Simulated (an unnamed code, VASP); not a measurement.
Two plane-wave programs on WS2

Contents of INCAR:

```
SYSTEM = WS2
PREC = Accurate
ENCUT = 500
EDIFF = 1E-6
ISMEAR = 0
SIGMA = 0.1
LREAL = .FALSE.
LASPH = .TRUE.
NELM = 120
ALGO = Normal
ISIF = 2
LWAVE = .FALSE.
LCHARG = .TRUE.
GGA = PE
IVDW = 12
LELF = .TRUE.
LVHAR = .TRUE.
NBANDS = 49
GGA_COMPAT = .FALSE.
```

KPOINTS

```
Automatic mesh
0
G
  6 6 1
  0 0 0
```

Contents of POSCAR:

```
WS2
1.0
    3.1829541699      0.0000000000      0.0000000000
   -1.5914770850      2.7565191702      0.0000000000
    0.0000000000      0.0000000000     28.5322178600
W S
3 6
Direct
    0.6666666700      0.3333333300      0.6592864300
    0.3333333300      0.6666666700      0.8855337800
    0.3333333300      0.6666666700      0.4343616800
    0.6666666700      0.3333333300      0.9401857300
    0.6666666700      0.3333333300      0.4890304200
    0.3333333300      0.6666666700      0.7139522100
    0.6666666700      0.3333333300      0.8308482800
    0.6666666700      0.3333333300      0.3797102500
    0.3333333300      0.6666666700      0.6046252100
```

Input for the unnamed code:

```yaml
crystal:
  lattice:
    - [3.1829541699, 0.0, 0.0]
    - [-1.591477085, 2.7565191702, 0.0]
    - [0.0, 0.0, 28.53221786]
  atoms:
    - { symbol: W, position: [0.66666667, 0.33333333, 0.65928643] }
    - { symbol: W, position: [0.33333333, 0.66666667, 0.88553378] }
    - { symbol: W, position: [0.33333333, 0.66666667, 0.43436168] }
    - { symbol: S, position: [0.66666667, 0.33333333, 0.94018573] }
    - { symbol: S, position: [0.66666667, 0.33333333, 0.48903042] }
    - { symbol: S, position: [0.33333333, 0.66666667, 0.71395221] }
    - { symbol: S, position: [0.66666667, 0.33333333, 0.83084828] }
    - { symbol: S, position: [0.66666667, 0.33333333, 0.37971025] }
    - { symbol: S, position: [0.33333333, 0.66666667, 0.60462521] }
basis:
  ecutwfc: 420
kpoints:
  mp_grid: { grid: [6, 6, 1] }
hamiltonian:
  xc: pbe
  dispersion: d3bj
scf:
  occupations: { method: gaussian, width: 0.1 }
output:
  forces: true
  stress: true
  eigenvalues: true
```

Alike in both runs: task single point; functional PBE; dispersion D3(BJ); k mesh 6 × 6 × 1; occupations gaussian, width 0.1 eV; no spin polarisation.

|  | VASP | unnamed code |
| --- | --- | --- |
| version | VASP 6.6.1 | unnamed code |
| potentials or method | VASP PAW PBE potentials, release 64 (W_sv, S) | scalar-relativistic, plane waves, PAW |
| plane-wave cutoff (eV) | 500 | 420 |
| valence electrons in the cell | 78 | 78 |

The unnamed code gave:

| Property | Result |
| --- | --- |
| gap on the k mesh at the Fermi level (eV) | 1.34 |
| least direct gap on the mesh (eV) | 1.76 |
| rms of the force components (eV/Å) | 0.095 |

Q: What did VASP give for the same quantities?

A: gap on the k mesh at the Fermi level (eV): 1.36; least direct gap on the mesh (eV): 1.76; rms of the force components (eV/Å): 0.097.

Atom by atom the forces differ by 0.001 eV/Å (rms over components).

Neither program's run includes spin-orbit coupling.

Run times:

- unnamed code: 1.3 s of wall time on 4 threads of an Intel Xeon 6975P-C (Granite Rapids), started by `dft run input.yaml --threads 4 --pin off --max-ram 10240MiB --backend cpu --events-out ev --progress --plain --runs-dir out`.

Each run was timed once on a host shared with other jobs, which can slow it. A run may also have computed things that aren't shown. The unnamed code was a development build.
